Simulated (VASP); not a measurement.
# GaSb3 (P6_3/mmc) in VASP: a series of runs, part 2 of 2

VASP 6.6.1. The steps go on from the part before.

## 3. Single point, PBE

This run uses another cell than the first one, of 28.39 Å³/atom.

The input, INCAR:

```
ALGO = Normal
EDIFF = 1E-6
ENCUT = 500
GGA = PE
GGA_COMPAT = F
ISIF = 2
ISMEAR = 0
LASPH = T
LCHARG = T
LELF = T
LREAL = F
LVHAR = T
LWAVE = F
NBANDS = 38
NELM = 120
PREC = Accurate
SIGMA = 0.1
```

The input, KPOINTS:

```
k-points
0
Gamma
  9 9 4
```

The input, POSCAR:

```
GaSb3
1.0
    4.7287359371      0.0000000000      0.0000000000
   -2.3643679686      4.0952054493      0.0000000000
    0.0000000000      0.0000000000     11.7280080599
Ga Sb
2 6
Direct
    0.3333333333      0.6666666667      0.2500000000
    0.6666666667      0.3333333333      0.7500000000
    0.0000000000      0.0000000000      0.2500000000
    0.0000000000      0.0000000000      0.7500000000
    0.3333333333      0.6666666667      0.5594146672
    0.6666666667      0.3333333333      0.0594146672
    0.3333333333      0.6666666667      0.9405853328
    0.6666666667      0.3333333333      0.4405853328
```

Potentials or basis: VASP PAW PBE potentials, release 64 (Ga_d, Sb).

Launch:

```console
$ cat potpaw_PBE.64/Ga_d/POTCAR potpaw_PBE.64/Sb/POTCAR > POTCAR
$ mpirun -np 1 vasp_std > vasp.out
```

OUTCAR:

```text
EDIFF = 1E-6
   ENCUT = 500
   GGA = PE
   ISIF = 2
   ISMEAR = 0
   LASPH = T
   LREAL = F
   NELM = 120
   PREC = Accurate

 ion  position               nearest neighbor table
   1  0.333  0.667  0.250-   3 2.73   3 2.73   3 2.73
   2  0.667  0.333  0.750-   4 2.73   4 2.73   4 2.73
   3  0.000  0.000  0.250-   1 2.73   1 2.73   1 2.73   8 3.53   6 3.53   8 3.53   6 3.53   8 3.53
                             6 3.53
   4  0.000  0.000  0.750-   2 2.73   2 2.73   2 2.73   7 3.53   5 3.53   5 3.53   7 3.53   5 3.53
                             7 3.53
   5  0.333  0.667  0.559-   8 3.07   8 3.07   8 3.07   4 3.53   4 3.53   4 3.53
   6  0.667  0.333  0.059-   7 3.07   7 3.07   7 3.07   3 3.53   3 3.53   3 3.53
   7  0.333  0.667  0.941-   6 3.07   6 3.07   6 3.07   4 3.53   4 3.53   4 3.53
   8  0.667  0.333  0.441-   5 3.07   5 3.07   5 3.07   3 3.53   3 3.53   3 3.53

  LATTYP: Found a hexagonal cell.
 ALAT       =     4.7287359371
 C/A-ratio  =     2.4801571109

  Lattice vectors:

 A1 = (   4.7287359371,   0.0000000000,   0.0000000000)
 A2 = (  -2.3643679686,   4.0952054493,   0.0000000000)
 A3 = (   0.0000000000,   0.0000000000,  11.7280080599)

Analysis of symmetry for initial positions (statically):
=====================================================================
 Subroutine PRICEL returns:
 Original cell was already a primitive cell.

 Routine SETGRP: Setting up the symmetry group for a
 hexagonal supercell.

 Subroutine GETGRP returns: Found 24 space group operations
 (whereof 12 operations were pure point group operations)
 out of a pool of 24 trial point group operations.

The static configuration has the point symmetry D_3d.
 The point group associated with its full space group is D_6h.

Analysis of symmetry for dynamics (positions and initial velocities):
=====================================================================
 Subroutine PRICEL returns:
 Original cell was already a primitive cell.

 Routine SETGRP: Setting up the symmetry group for a
 hexagonal supercell.

 Subroutine GETGRP returns: Found 24 space group operations
 (whereof 12 operations were pure point group operations)
 out of a pool of 24 trial point group operations.

The dynamic configuration has the point symmetry D_3d.
 The point group associated with its full space group is D_6h.

 Subroutine INISYM returns: Found 24 space group operations
 (whereof 12 operations are pure point group operations),
 and found     1 'primitive' translations

----------------------------------------------------------------------------------------

                                     Primitive cell

  volume of cell :     227.1146

  direct lattice vectors                    reciprocal lattice vectors
     4.728735937  0.000000000  0.000000000     0.211473005  0.122093997  0.000000000
    -2.364367969  4.095205449  0.000000000     0.000000000  0.244187993  0.000000000
     0.000000000  0.000000000 11.728008060     0.000000000  0.000000000  0.085265971

  length of vectors
     4.728735937  4.728735937 11.728008060     0.244187993  0.244187993  0.085265971

  position of ions in fractional coordinates (direct lattice)
     0.333333333  0.666666667  0.250000000
     0.666666667  0.333333333  0.750000000
     0.000000000  0.000000000  0.250000000
     0.000000000  0.000000000  0.750000000
[... 45 lines left out ...]
  0.111111  0.000000  0.000000      6.000000
  0.222222 -0.000000  0.000000      6.000000
  0.333333 -0.000000  0.000000      6.000000
  0.444444 -0.000000  0.000000      6.000000
  0.111111  0.111111  0.000000      6.000000
[... 16 lines left out ...]
  0.333333  0.222222  0.250000     24.000000
  0.333333  0.333333  0.250000      4.000000
 [... further k-points ...]
   k-points           NKPTS =     36   k-points in BZ     NKDIM =     36   number of bands    NBANDS=     38
   number of dos      NEDOS =    301   number of ions     NIONS =      8
   total plane-waves  NPLWV = 116640
   dimension x,y,z NGX =    36 NGY =   36 NGZ =   90
   dimension x,y,z NGXF=    72 NGYF=   72 NGZF=  180
   ions per type =               2   6
   NGX,Y,Z   is equivalent  to a cutoff of  12.66, 12.66, 12.76 a.u.
   NGXF,Y,Z  is equivalent  to a cutoff of  25.31, 25.31, 25.52 a.u.
 SYSTEM =  unknown system
   PREC   = accura    normal or accurate (medium, high low for compatibility)
   ISTART =      0    job   : 0-new  1-cont  2-samecut
   ICHARG =      2    charge: 1-file 2-atom 10-const
   ISPIN  =      1    spin polarized calculation?
   LNONCOLLINEAR =      F non collinear calculations
   LSORBIT =      F    spin-orbit coupling
   LASPH  =      T    aspherical Exc in radial PAW
   ENCUT  =  500.0 eV  36.75 Ry    6.06 a.u.   8.62  8.62 21.38*2*pi/ulx,y,z
   NELM   =    120;   NELMIN=  2; NELMDL= -5     # of ELM steps
   EDIFF  = 0.1E-05   stopping-criterion for ELM
   LREAL  =      F    real-space projection
   EDIFFG = 0.1E-04   stopping-criterion for IOM
   NSW    =      0    number of steps for IOM
   IBRION =     -1    ionic relax: 0-MD 1-quasi-New 2-CG
   NFREE  =      0    steps in history (QN), initial steepest desc. (CG)
   ISIF   =      2    stress and relaxation
   ISYM   =      2    0-nonsym 1-usesym 2-fastsym
   POTIM  = 0.5000    time-step for ionic-motion
   TEBEG  =    0.0;   TEEND  =   0.0 temperature during run
   PSTRESS=    0.0 pullay stress
   NELECT =      56.0000    total number of electrons
   NUPDOWN=      -1.0000    fix difference up-down
   EMIN   =  10.00;   EMAX   =-10.00  energy-range for DOS
   EFERMI =   0.00;   METHOD = LEGACY
   ISMEAR =     0;   SIGMA  =   0.10  broadening in eV -4-tet -1-fermi 0-gaus
   EFERMI_NEDOS =   21; number of points for ismear=-14 and -15
   IALGO  =     38    algorithm
   IMIX   =      4    mixing-type and parameters
     AMIX     =   0.40;   BMIX     =  1.00
     AMIX_MAG =   1.60;   BMIX_MAG =  1.00
  volume/ion in A,a.u.               =      28.39       191.58
  Fermi-wavevector in a.u.,A,eV,Ry     =   1.026571  1.939939 14.338484  1.053849
  Thomas-Fermi vector in A             =   2.160471
   LORBIT       =      0    0 simple, 1 ext, 2 COOP (PROOUT), +10 PAW based schemes
   GGA     = PE    functional components
   LHFCALC =     F    Hartree Fock is set to
   AEXX    =    0.0000 exact exchange contribution
   IVDW    =     0    specifies the selected vdW correction
   LEPSILON=     F    determine dielectric tensor
   LRPA    =     F    only Hartree local field effects (RPA)
 non-spin polarized calculation
 Gauss-broadening in eV      SIGMA  =   0.10
  energy-cutoff  :      500.00
  volume of cell :      227.11
 maximum number of plane-waves:      5800
 NGX is ok and might be reduce to    36
   NGX = 17   NGY = 17   NGZ = 43

 number of electron      56.0000012 magnetization

 Free energy of the ion-electron system (eV)
  ---------------------------------------------------
  ext. energy  EPLUGINS =         0.00000000
  ---------------------------------------------------
  free energy    TOTEN  =       -29.50131056 eV

  energy without entropy =      -29.48858316  energy(sigma->0) =      -29.49494686

 E-fermi :   6.3738     XC(G=0):  -9.6638

 val. band max:        6.3731055668   @ k =   0.2222   0.1111   0.0000
 cond. band min:       6.4571842589   @ k =   0.3333   0.2222   0.0000
 fundamental gap:      0.0840786920
 Fermi energy:         6.3738419701

 k-point     1 :       0.0000    0.0000    0.0000
  band No.  band energies     occupation
      1      -8.7742      2.00000
      2      -8.7741      2.00000
      3      -8.7226      2.00000
      4      -8.7226      2.00000
      5      -8.7224      2.00000
      6      -8.7224      2.00000
[... 973 lines left out ...]
     37      10.2544      0.00000
     38      10.2545      0.00000

 [... further k-points ...]
[... 5 lines left out ...]
  --------------------------------------------------------------------------------------
  -------------------------------------------------------------------------------------
  Total        0.0483068      0.0483068     -0.0431355     -0.0000000      0.0000000     -0.0000000
  in kB        0.3407796      0.3407796     -0.3042991     -0.0000000      0.0000000     -0.0000000
  external PRESSURE =       0.1257534 kB  Pullay stress =       0.0000000 kB

 VOLUME and BASIS-vectors are now :
 -----------------------------------------------------------------------------
  energy-cutoff  :      500.00
  volume of cell :      227.11
      direct lattice vectors                 reciprocal lattice vectors
     4.728735937  0.000000000  0.000000000     0.211473005  0.122093997  0.000000000
    -2.364367969  4.095205449  0.000000000     0.000000000  0.244187993  0.000000000
     0.000000000  0.000000000 11.728008060     0.000000000  0.000000000  0.085265971

 POSITION                                       TOTAL-FORCE (eV/Angst)
 -----------------------------------------------------------------------------------
     -0.00000      2.73014      2.93200        -0.000000     -0.000000      0.000000
      2.36437      1.36507      8.79601        -0.000000     -0.000000      0.000000
      0.00000      0.00000      2.93200         0.000000      0.000000      0.000000
      0.00000      0.00000      8.79601        -0.000000     -0.000000      0.000000
     -0.00000      2.73014      6.56082        -0.000000     -0.000000      0.008149
      2.36437      1.36507      0.69682        -0.000000     -0.000000      0.008149
     -0.00000      2.73014     11.03119        -0.000000     -0.000000     -0.008149
      2.36437      1.36507      5.16719        -0.000000     -0.000000     -0.008149
 -----------------------------------------------------------------------------------
    total drift:                               -0.000000      0.000000      0.000000

  FREE ENERGIE OF THE ION-ELECTRON SYSTEM (eV)
  ---------------------------------------------------
  free  energy   TOTEN  =       -29.5013105591 eV

  energy  without entropy=      -29.4885831604  energy(sigma->0) =      -29.49494686
```

Wall time 5.4 min (1 thread of Intel Xeon 8259CL, shared host); peak memory 0.47 GiB.

What came out:

- Free energy: -29.5013 eV
- Pressure: 0.0 GPa
- Largest force: 0.008 eV/Å
- Band gap on the k mesh: zero (bands 28 and 29 overlap by 1.24 eV)

Forces in eV/Å, atoms in the order of the input:
```
Ga   0.000  0.000  0.000
Ga   0.000  0.000  0.000
Sb   0.000  0.000  0.000
Sb   0.000  0.000  0.000
Sb   0.000  0.000  0.008
Sb   0.000  0.000  0.008
Sb   0.000  0.000 -0.008
Sb   0.000  0.000 -0.008
```

Caveat: spin-orbit coupling is left out, which moves the levels of the heavy elements.
